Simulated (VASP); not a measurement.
# CdO (Fm-3m) in VASP: a series of runs

Runs on CdO. Level: PBE+D4. Tasks: single point.

Program: VASP 6.6.1. These are calculated values, not measurements. Logs are shortened: lines on timing, memory, paths and dates and some standing lists are left out, and cuts for length are marked.

## Step 1: The cell of the first run

It takes space group Fm-3m (No. 225, cubic). The conventional cell has a = 4.758 Å, b = 4.758 Å, c = 4.758 Å, α = 90.00°, β = 90.00°, γ = 90.00°. Within 3.1 Å of Cd (site symmetry m-3m) lie 6 O at 2.38 Å. O (site symmetry m-3m) has 6 Cd at 2.38 Å within 3.1 Å.

## Step 2: Single point, PBE+D4 (13.47 Å³/atom)

INCAR reads:

```
PREC = Accurate ; ENCUT = 700
EDIFF = 1E-6 ; ISMEAR = 0
SIGMA = 0.05 ; LREAL = F
LASPH = T ; NELM = 120
ALGO = Normal ; ISIF = 2
LWAVE = F ; LCHARG = F
GGA = PE ; IVDW = 13
NBANDS = 20 ; GGA_COMPAT = F
```

KPOINTS reads:

```
regular mesh
0
Gamma
  8 8 8
```

POSCAR reads:

```
CdO
1.0
    0.0000000000      2.3790976023      2.3790976023
    2.3790976023      0.0000000000      2.3790976023
    2.3790976023      2.3790976023      0.0000000000
Cd O
1 1
Direct
    0.0000000000      0.0000000000      0.0000000000
    0.5000000000      0.5000000000      0.5000000000
```

Potentials or basis: VASP PAW PBE potentials, release 64 (Cd_sv_GW, O).

Started as:

```
> cat potpaw_PBE.64/Cd_sv_GW/POTCAR potpaw_PBE.64/O/POTCAR > POTCAR
> mpirun -np 1 vasp_std > vasp.out
```

OUTCAR:

```text
PREC = Accurate
   ENCUT = 700
   EDIFF = 1E-6
   ISMEAR = 0
   LREAL = F
   LASPH = T
   NELM = 120
   ISIF = 2
   GGA = PE
   IVDW = 13

 ion  position               nearest neighbor table
   1  0.000  0.000  0.000-
   2  0.500  0.500  0.500-

  LATTYP: Found a face centered cubic cell.
 ALAT       =     4.7581952046

  Lattice vectors:

 A1 = (   0.0000000000,   2.3790976023,   2.3790976023)
 A2 = (   2.3790976023,   0.0000000000,   2.3790976023)
 A3 = (   2.3790976023,   2.3790976023,   0.0000000000)

Analysis of symmetry for initial positions (statically):
=====================================================================
 Subroutine PRICEL returns:
 Original cell was already a primitive cell.

 Routine SETGRP: Setting up the symmetry group for a
 face centered cubic supercell.

 Subroutine GETGRP returns: Found 48 space group operations
 (whereof 48 operations were pure point group operations)
 out of a pool of 48 trial point group operations.

The static configuration has the point symmetry O_h .

Analysis of symmetry for dynamics (positions and initial velocities):
=====================================================================
 Subroutine PRICEL returns:
 Original cell was already a primitive cell.

 Routine SETGRP: Setting up the symmetry group for a
 face centered cubic supercell.

 Subroutine GETGRP returns: Found 48 space group operations
 (whereof 48 operations were pure point group operations)
 out of a pool of 48 trial point group operations.

The dynamic configuration has the point symmetry O_h .

 Subroutine INISYM returns: Found 48 space group operations
 (whereof 48 operations are pure point group operations),
 and found     1 'primitive' translations

----------------------------------------------------------------------------------------

                                     Primitive cell

  volume of cell :      26.9319

  direct lattice vectors                    reciprocal lattice vectors
     0.000000000  2.379097602  2.379097602    -0.210163719  0.210163719  0.210163719
     2.379097602  0.000000000  2.379097602     0.210163719 -0.210163719  0.210163719
     2.379097602  2.379097602  0.000000000     0.210163719  0.210163719 -0.210163719

  length of vectors
     3.364552095  3.364552095  3.364552095     0.364014239  0.364014239  0.364014239

  position of ions in fractional coordinates (direct lattice)
     0.000000000  0.000000000  0.000000000
     0.500000000  0.500000000  0.500000000

  ion indices of the primitive-cell ions
   primitive index   ion index
                 1           1
                 2           2

----------------------------------------------------------------------------------------

 KPOINTS: regular mesh

Automatic generation of k-mesh.
 Grid dimensions read from file:
 generate k-points for:    8    8    8

 Generating k-lattice:

  Cartesian coordinates                     Fractional coordinates (reciprocal lattice)
    -0.026270465  0.026270465  0.026270465     0.125000000  0.000000000  0.000000000
     0.026270465 -0.026270465  0.026270465     0.000000000  0.125000000  0.000000000
     0.026270465  0.026270465 -0.026270465     0.000000000  0.000000000  0.125000000

  Length of vectors
     0.045501780  0.045501780  0.045501780

  Shift w.r.t. Gamma in fractional coordinates (k-lattice)
     0.000000000  0.000000000  0.000000000

 Subroutine IBZKPT returns following result:
 ===========================================

 Found     29 irreducible k-points:

 Following reciprocal coordinates:
            Coordinates               Weight
  0.000000  0.000000  0.000000      1.000000
  0.125000  0.000000  0.000000      8.000000
  0.250000  0.000000  0.000000      8.000000
  0.375000  0.000000  0.000000      8.000000
  0.500000  0.000000  0.000000      4.000000
  0.125000  0.125000  0.000000      6.000000
[... 16 lines left out ...]
  0.500000  0.250000  0.125000     48.000000
 -0.375000  0.250000  0.125000     24.000000
 [... further k-points ...]
   k-points           NKPTS =     29   k-points in BZ     NKDIM =     29   number of bands    NBANDS=     20
   number of dos      NEDOS =    301   number of ions     NIONS =      2
   total plane-waves  NPLWV =  27000
   dimension x,y,z NGX =    30 NGY =   30 NGZ =   30
   dimension x,y,z NGXF=    60 NGYF=   60 NGZF=   60
   ions per type =               1   1
   NGX,Y,Z   is equivalent  to a cutoff of  14.82, 14.82, 14.82 a.u.
   NGXF,Y,Z  is equivalent  to a cutoff of  29.65, 29.65, 29.65 a.u.
 SYSTEM =  unknown system
   PREC   = accura    normal or accurate (medium, high low for compatibility)
   ISTART =      0    job   : 0-new  1-cont  2-samecut
   ICHARG =      2    charge: 1-file 2-atom 10-const
   ISPIN  =      1    spin polarized calculation?
   LNONCOLLINEAR =      F non collinear calculations
   LSORBIT =      F    spin-orbit coupling
   LASPH  =      T    aspherical Exc in radial PAW
   ENCUT  =  700.0 eV  51.45 Ry    7.17 a.u.   7.26  7.26  7.26*2*pi/ulx,y,z
   NELM   =    120;   NELMIN=  2; NELMDL= -5     # of ELM steps
   EDIFF  = 0.1E-05   stopping-criterion for ELM
   LREAL  =      F    real-space projection
   EDIFFG = 0.1E-04   stopping-criterion for IOM
   NSW    =      0    number of steps for IOM
   IBRION =     -1    ionic relax: 0-MD 1-quasi-New 2-CG
   NFREE  =      0    steps in history (QN), initial steepest desc. (CG)
   ISIF   =      2    stress and relaxation
   ISYM   =      2    0-nonsym 1-usesym 2-fastsym
   POTIM  = 0.5000    time-step for ionic-motion
   TEBEG  =    0.0;   TEEND  =   0.0 temperature during run
   PSTRESS=    0.0 pullay stress
   NELECT =      26.0000    total number of electrons
   NUPDOWN=      -1.0000    fix difference up-down
   EMIN   =  10.00;   EMAX   =-10.00  energy-range for DOS
   EFERMI =   0.00;   METHOD = LEGACY
   ISMEAR =     0;   SIGMA  =   0.05  broadening in eV -4-tet -1-fermi 0-gaus
   EFERMI_NEDOS =   21; number of points for ismear=-14 and -15
   IALGO  =     38    algorithm
   IMIX   =      4    mixing-type and parameters
     AMIX     =   0.40;   BMIX     =  1.00
     AMIX_MAG =   1.60;   BMIX_MAG =  1.00
  volume/ion in A,a.u.               =      13.47        90.87
  Fermi-wavevector in a.u.,A,eV,Ry     =   1.617994  3.057566 35.618773  2.617906
  Thomas-Fermi vector in A             =   2.712329
   LORBIT       =      0    0 simple, 1 ext, 2 COOP (PROOUT), +10 PAW based schemes
   GGA     = PE    functional components
   LHFCALC =     F    Hartree Fock is set to
   AEXX    =    0.0000 exact exchange contribution
   IVDW    =    13    specifies the selected vdW correction
   LEPSILON=     F    determine dielectric tensor
   LRPA    =     F    only Hartree local field effects (RPA)
 non-spin polarized calculation
 Gauss-broadening in eV      SIGMA  =   0.05
  energy-cutoff  :      700.00
  volume of cell :       26.93
 maximum number of plane-waves:      1158
 NGX is ok and might be reduce to    30

 number of electron      25.9999995 magnetization

 Free energy of the ion-electron system (eV)
  ---------------------------------------------------
  ext. energy  EPLUGINS =         0.00000000
  ---------------------------------------------------
  free energy    TOTEN  =        -7.83421688 eV

  energy without entropy =       -7.83396747  energy(sigma->0) =       -7.83409218

 E-fermi :   4.5738     XC(G=0): -11.6947

 val. band max:        4.5312317137   @ k =   0.5000   0.0000   0.0000
 cond. band min:       5.4279874773   @ k =   0.1250   0.0000   0.0000
 fundamental gap:      0.8967557636
 Fermi energy:         4.5738440217

 k-point     1 :       0.0000    0.0000    0.0000
  band No.  band energies     occupation
      1     -95.8940      2.00000
      2     -56.9714      2.00000
      3     -56.9714      2.00000
      4     -56.9714      2.00000
      5     -12.5574      2.00000
      6      -2.1086      2.00000
[... 12 lines left out ...]
     19      22.2170      0.00000
     20      22.2170      0.00000

 k-point     2 :       0.1250    0.0000    0.0000
  band No.  band energies     occupation
      1     -95.8939      2.00000
      2     -56.9735      2.00000
      3     -56.9718      2.00000
      4     -56.9718      2.00000
      5     -12.4604      2.00000
      6      -2.1648      2.00000
[... 12 lines left out ...]
     19      22.7409      0.00000
     20      22.7409      0.00000

 k-point     3 :       0.2500    0.0000    0.0000
  band No.  band energies     occupation
      1     -95.8936      2.00000
      2     -56.9783      2.00000
      3     -56.9725      2.00000
      4     -56.9725      2.00000
      5     -12.2154      2.00000
      6      -2.3864      2.00000
[... 12 lines left out ...]
     19      23.6578      0.00000
     20      23.6578      0.00000

 k-point     4 :       0.3750    0.0000    0.0000
  band No.  band energies     occupation
      1     -95.8933      2.00000
      2     -56.9832      2.00000
      3     -56.9733      2.00000
      4     -56.9733      2.00000
      5     -11.9526      2.00000
      6      -2.7398      2.00000
[... 12 lines left out ...]
     19      24.9683      0.00000
     20      24.9684      0.00000

 k-point     5 :       0.5000    0.0000    0.0000
  band No.  band energies     occupation
      1     -95.8932      2.00000
      2     -56.9852      2.00000
      3     -56.9736      2.00000
      4     -56.9736      2.00000
      5     -11.8375      2.00000
      6      -2.9204      2.00000
[... 12 lines left out ...]
     19      24.8339      0.00000
     20      26.1057      0.00000

 k-point     6 :       0.1250    0.1250    0.0000
  band No.  band energies     occupation
      1     -95.8939      2.00000
      2     -56.9734      2.00000
      3     -56.9723      2.00000
      4     -56.9723      2.00000
      5     -12.4340      2.00000
      6      -2.1706      2.00000
[... 12 lines left out ...]
     19      23.3520      0.00000
     20      25.0023      0.00000

 k-point     7 :       0.2500    0.1250    0.0000
  band No.  band energies     occupation
      1     -95.8936      2.00000
      2     -56.9770      2.00000
      3     -56.9731      2.00000
      4     -56.9729      2.00000
      5     -12.2542      2.00000
      6      -2.3633      2.00000
[... 12 lines left out ...]
     19      23.8473      0.00000
     20      25.7813      0.00000
[... 277 lines left out ...]
 k-point    20 :      -0.3750    0.3750    0.0000
  band No.  band energies     occupation
      1     -95.8930      2.00000
      2     -56.9822      2.00000
      3     -56.9797      2.00000
      4     -56.9758      2.00000
      5     -11.8862      2.00000
      6      -2.4819      2.00000
[... 12 lines left out ...]
     19      25.5732      0.00000
     20      28.1013      0.00000

 k-point    21 :       0.5000    0.5000    0.0000
  band No.  band energies     occupation
      1     -95.8929      2.00000
      2     -56.9844      2.00000
      3     -56.9770      2.00000
      4     -56.9770      2.00000
      5     -11.9643      2.00000
      6      -2.5224      2.00000
[... 12 lines left out ...]
     19      26.9860      0.00000
     20      28.6515      0.00000

 k-point    22 :       0.3750    0.2500    0.1250
  band No.  band energies     occupation
      1     -95.8934      2.00000
      2     -56.9795      2.00000
      3     -56.9751      2.00000
      4     -56.9735      2.00000
      5     -12.0923      2.00000
      6      -2.4723      2.00000
[... 12 lines left out ...]
     19      25.3673      0.00000
     20      25.9356      0.00000

 k-point    23 :       0.5000    0.2500    0.1250
  band No.  band energies     occupation
      1     -95.8932      2.00000
      2     -56.9822      2.00000
      3     -56.9767      2.00000
      4     -56.9743      2.00000
      5     -11.9259      2.00000
      6      -2.5334      2.00000
[... 12 lines left out ...]
     19      24.6526      0.00000
     20      26.1032      0.00000

 k-point    24 :      -0.3750    0.2500    0.1250
  band No.  band energies     occupation
      1     -95.8931      2.00000
      2     -56.9834      2.00000
      3     -56.9771      2.00000
      4     -56.9748      2.00000
      5     -11.8554      2.00000
      6      -2.6062      2.00000
[... 12 lines left out ...]
     19      23.5611      0.00000
     20      26.6564      0.00000

 [... further k-points ...]

------------------------ aborting loop because EDIFF is reached ----------------------------------------

  DFT-D4 for vdW energy calculation

  Edisp (eV):   -0.60587

  FORCE on cell =-STRESS in cart. coord.  units (eV):
  Direction    XX          YY          ZZ          XY          YZ          ZX
  --------------------------------------------------------------------------------------
  -------------------------------------------------------------------------------------
  Total      -0.46247    -0.46247    -0.46247     0.00000     0.00000    -0.00000
  in kB     -27.51231   -27.51231   -27.51231     0.00000     0.00000    -0.00000
  external pressure =      -27.51 kB  Pullay stress =        0.00 kB

 VOLUME and BASIS-vectors are now :
 -----------------------------------------------------------------------------
  energy-cutoff  :      700.00
  volume of cell :       26.93
      direct lattice vectors                 reciprocal lattice vectors
     0.000000000  2.379097602  2.379097602    -0.210163719  0.210163719  0.210163719
     2.379097602  0.000000000  2.379097602     0.210163719 -0.210163719  0.210163719
     2.379097602  2.379097602  0.000000000     0.210163719  0.210163719 -0.210163719

 POSITION                                       TOTAL-FORCE (eV/Angst)
 -----------------------------------------------------------------------------------
      0.00000      0.00000      0.00000        -0.000000     -0.000000     -0.000000
      2.37910      2.37910      2.37910         0.000000      0.000000      0.000000
 -----------------------------------------------------------------------------------
    total drift:                               -0.000000      0.000000      0.000000

  FREE ENERGIE OF THE ION-ELECTRON SYSTEM (eV)
  ---------------------------------------------------
  free  energy   TOTEN  =        -8.4400872719 eV

  energy  without entropy=       -8.4398378580  energy(sigma->0) =       -8.43996256
```

Run time: 12 s. Hardware: 1 thread of AMD EPYC 9R45 (Zen 5), shared host; peak memory 0.16 GiB.

Results:

- Free energy: -8.4401 eV
- Pressure: -2.8 GPa
- Band gap on the k mesh: zero (bands 13 and 14 overlap by 0.48 eV)
- Dispersion energy per atom: -0.303 eV

Levels at points of the mesh, in eV from the Fermi level:
| k point | band 10 | band 11 | band 12 | band 13 | band 14 | band 15 | band 16 | band 17 |
| --- | --- | --- | --- | --- | --- | --- | --- | --- |
| (0.00, 0.00, 0.00) | -6.40 | -1.26 | -1.26 | -1.26 | -0.52 | 14.45 | 16.73 | 16.73 |
| (0.50, 0.00, 0.00) | -6.18 | -3.75 | -0.04 | -0.04 | 4.38 | 7.02 | 11.67 | 11.67 |
| (0.50, 0.50, 0.00) | -5.79 | -4.09 | -2.18 | -2.18 | 3.71 | 8.33 | 11.06 | 12.96 |

Caveat: semilocal functionals underestimate gaps, and a narrow one can read as zero.

## Step 3: Single point, PBE+D4 (12.94 Å³/atom)

This run uses another cell than the first one, of 12.94 Å³/atom.

INCAR reads:

```
SYSTEM = CdO
ALGO = Normal ; EDIFF = 1E-6
ENCUT = 700 ; GGA = PE
GGA_COMPAT = .FALSE. ; ISIF = 2
ISMEAR = 0 ; IVDW = 13
LASPH = .TRUE. ; LCHARG = .TRUE.
LELF = .TRUE. ; LREAL = .FALSE.
LVHAR = .TRUE. ; LWAVE = .FALSE.
NBANDS = 20 ; NELM = 120
PREC = Accurate ; SIGMA = 0.05
```

KPOINTS reads:

```
k-points
0
G
  8 8 8
  0 0 0
```

POSCAR reads:

```
CdO
1.0
    0.0000000000      2.3475826650      2.3475826650
    2.3475826650      0.0000000000      2.3475826650
    2.3475826650      2.3475826650      0.0000000000
Cd O
1 1
Direct
    0.0000000000      0.0000000000      0.0000000000
    0.5000000000      0.5000000000      0.5000000000
```

Potentials or basis: VASP PAW PBE potentials, release 64 (Cd_sv_GW, O).

Started as:

```
> cat potpaw_PBE.64/Cd_sv_GW/POTCAR potpaw_PBE.64/O/POTCAR > POTCAR
> mpirun -np 1 vasp_std > vasp.out
```

Wall time 16 s (1 thread of AMD EPYC 9R45 (Zen 5), shared host); peak memory 0.16 GiB.

It converged, with:

| Property | Result |
| --- | --- |
| Free energy | -8.4392 eV |
| Pressure | 2.7 GPa |
| Band gap on the k mesh | zero (bands 13 and 14 overlap by 0.40 eV) |
| Dispersion energy per atom | -0.314 eV |

Levels at points of the mesh, in eV from the Fermi level:
| k point | band 11 | band 12 | band 13 | band 14 | band 15 | band 16 |
| --- | --- | --- | --- | --- | --- | --- |
| (0.00, 0.00, 0.00) | -1.41 | -1.41 | -1.41 | -0.45 | 14.48 | 17.01 |
| (0.50, 0.00, 0.00) | -3.85 | -0.04 | -0.04 | 4.40 | 7.30 | 11.86 |
| (0.50, 0.50, 0.00) | -4.37 | -2.37 | -2.37 | 3.88 | 8.49 | 11.20 |

Caveat: semilocal functionals underestimate gaps, and a narrow one can read as zero.

The gap in the log of VASP goes by the Fermi energy; the results here count the filled bands.